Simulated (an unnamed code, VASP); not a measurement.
## Two plane-wave programs on BN

Contents of POSCAR:

```
BN
1.0
   -0.0162434291      1.7885820244      1.7885820244
    1.7885820244     -0.0162434291      1.7885820244
    1.7885820244      1.7885820244     -0.0162434291
B N
1 1
Direct
   -0.0000993362     -0.0000993362     -0.0000993362
    0.2500993362      0.2500993362      0.2500993362
```

The input INCAR.step1:

```
SYSTEM = BN
  PREC = Accurate
  ENCUT = 520
  EDIFF = 1E-5
  ISMEAR = 0
  SIGMA = 0.01
  LREAL = .False.
  LASPH = .True.
  NELM = 60
  ALGO = Normal
  ISIF = 2
  LWAVE = .True.
  LCHARG = .False.
  NBANDS = 11
  GGA = PE
```

INCAR.step2

```
SYSTEM = BN
  PREC = Accurate
  ENCUT = 520
  EDIFF = 1E-6
  ISMEAR = 0
  SIGMA = 0.01
  LREAL = .False.
  LASPH = .True.
  NELM = 60
  ALGO = Normal
  ISIF = 2
  LWAVE = .False.
  LCHARG = .False.
  GGA = PE
  LHFCALC = .True.
  HFSCREEN = 0.2079
  PRECFOCK = Normal
  NBANDS = 11
  ISTART = 1
```

KPOINTS

```
regular mesh
0
Gamma
  8 8 8
  0 0 0
```

Input for the unnamed code:

```yaml
crystal:
  lattice:
    - [-0.0162434291, 1.7885820244, 1.7885820244]
    - [1.7885820244, -0.0162434291, 1.7885820244]
    - [1.7885820244, 1.7885820244, -0.0162434291]
  atoms:
    - { symbol: B, position: [-9.93362e-05, -9.93362e-05, -9.93362e-05] }
    - { symbol: "N", position: [0.2500993362, 0.2500993362, 0.2500993362] }
kpoints:
  mp_grid: { grid: [8, 8, 8] }
  band_path:
    path:
      - [0.0, 0.0, 0.0]
      - [-0.5, -0.5, 0.0]
      - [-0.375, -0.375, 0.25]
      - [-0.375, 0.0, 0.375]
      - [0.0, 0.0, 0.5]
      - [-0.5, -0.25, 0.25]
    npoints: 1
hamiltonian:
  xc: hse06
scf:
  occupations: { method: fixed }
  n_extra_bands: 4
output:
  forces: true
  stress: true
  eigenvalues: true
```

Change from the starting cell: shear_111 strain -1.4%.

Alike in both runs: task single point; functional HSE06; k mesh 8 × 8 × 8; no spin polarisation.

|  | VASP | unnamed code |
| --- | --- | --- |
| version | VASP 6.6.1 | unnamed code |
| potentials or method | VASP PAW PBE potentials, release 64 (B, N) | plane waves, PAW |
| plane-wave cutoff (eV) | 520 | 420 |
| occupations | gaussian, width 0.01 eV | fixed |
| valence electrons in the cell | 8 | 8 |

VASP gave:

```
gap on the k mesh at the Fermi level (eV)                     : 5.75
pressure (GPa)                                                : 1.6
traceless stress, the component that is largest in VASP (GPa) : 4.44
rms of the force components (eV/Å)                            : 0.008
```

Task: Which values does the unnamed code return?

Result: gap on the k mesh at the Fermi level (eV): 5.77; pressure (GPa): 1.1; traceless stress, the component that is largest in VASP (GPa): 4.41; rms of the force components (eV/Å): 0.006.

Atom by atom the forces differ by 0.002 eV/Å (rms over components). The unnamed code's warnings: stress exchange threshold loose, stress scf threshold loose.
